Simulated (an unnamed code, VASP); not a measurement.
AgBr: VASP beside the unnamed code

POSCAR

```
AgBr
1.0
    0.0000000000      2.8927623052      2.8927623052
    2.8927623052      0.0000000000      2.8927623052
    2.8927623052      2.8927623052      0.0000000000
Ag Br
1 1
Direct
    0.0000000000      0.0000000000      0.0000000000
    0.5000000000      0.5000000000      0.5000000000
```

Contents of INCAR.step1:

```
PREC = Accurate
ENCUT = 400
EDIFF = 1E-5
ISMEAR = 0
SIGMA = 0.01
LREAL = F
LASPH = T
NELM = 120
ALGO = Normal
ISIF = 2
LWAVE = T
LCHARG = F
GGA = PE
NBANDS = 16
GGA_COMPAT = F
```

File INCAR.step2:

```
PREC = Accurate
ENCUT = 400
EDIFF = 1E-6
ISMEAR = 0
SIGMA = 0.01
LREAL = F
LASPH = T
NELM = 120
ALGO = Normal
ISIF = 2
LWAVE = F
LCHARG = F
GGA = PE
LHFCALC = T
HFSCREEN = 0.2079
PRECFOCK = Normal
ISTART = 1
NBANDS = 16
GGA_COMPAT = F
```

The input KPOINTS:

```
regular mesh
0
Gamma
  6 6 6
```

Input for the unnamed code:

```yaml
crystal:
  lattice:
    - [0.0, 2.8927623052, 2.8927623052]
    - [2.8927623052, 0.0, 2.8927623052]
    - [2.8927623052, 2.8927623052, 0.0]
  atoms:
    - { symbol: Ag, position: [0.0, 0.0, 0.0] }
    - { symbol: Br, position: [0.5, 0.5, 0.5] }
kpoints:
  mp_grid: { grid: [6, 6, 6] }
  band_path:
    path:
      - [0.0, 0.0, 0.0]
      - [0.5, 0.0, 0.5]
      - [0.625, 0.25, 0.625]
      - [0.375, 0.375, 0.75]
      - [0.5, 0.5, 0.5]
      - [0.5, 0.25, 0.75]
      - [0.0, 0.0, 0.5]
    npoints: 1
hamiltonian:
  xc: hse06
scf:
  occupations: { method: fixed }
  n_extra_bands: 4
output:
  forces: true
  stress: true
  eigenvalues: true
  write_density: true
  write_potential: true
  elf: true
  volumetric_format: npy
```

Alike in both runs: task single point; functional HSE06; k mesh 6 × 6 × 6; no spin polarisation.

```csv
,VASP,unnamed code
version,VASP 6.6.1,unnamed code
potentials or method,"VASP PAW PBE potentials, release 64 (Ag, Br)","plane waves, PAW"
plane-wave cutoff (eV),400,420
occupations,"gaussian, width 0.01 eV",fixed
valence electrons in the cell,18,26
```

|  | VASP | unnamed code | unnamed code less VASP |
| --- | --- | --- | --- |
| gap on the k mesh at the Fermi level (eV) | 2.01 | 2.03 | +0.024 |
| pressure (GPa) | 0.6 | 0.9 | +0.32 |

VASP's potentials hold 18 valence electrons a cell and the unnamed code's 26, so a difference there can come from the potentials and not from the codes. The unnamed code's warnings: stress exchange threshold loose, stress scf threshold loose.

Run times:

|  | VASP | unnamed code |
| --- | --- | --- |
| wall time | not given | 34 s |
| run on | 1 core | 2 threads |
| processor | virtual AMD Turin | Intel Xeon 6975P-C (Granite Rapids) |
| launch command | `mpirun -np 1 vasp_std > vasp.out` | `dft run input.yaml --threads 2 --pin off --max-ram 2211MiB --backend cpu --events-out ev --progress --plain --runs-dir out` |

Each time is that of a single run on a host shared with other jobs, which can slow it. A time includes anything else that the run computed. The unnamed code was a development build. These times show the scale of the cost.
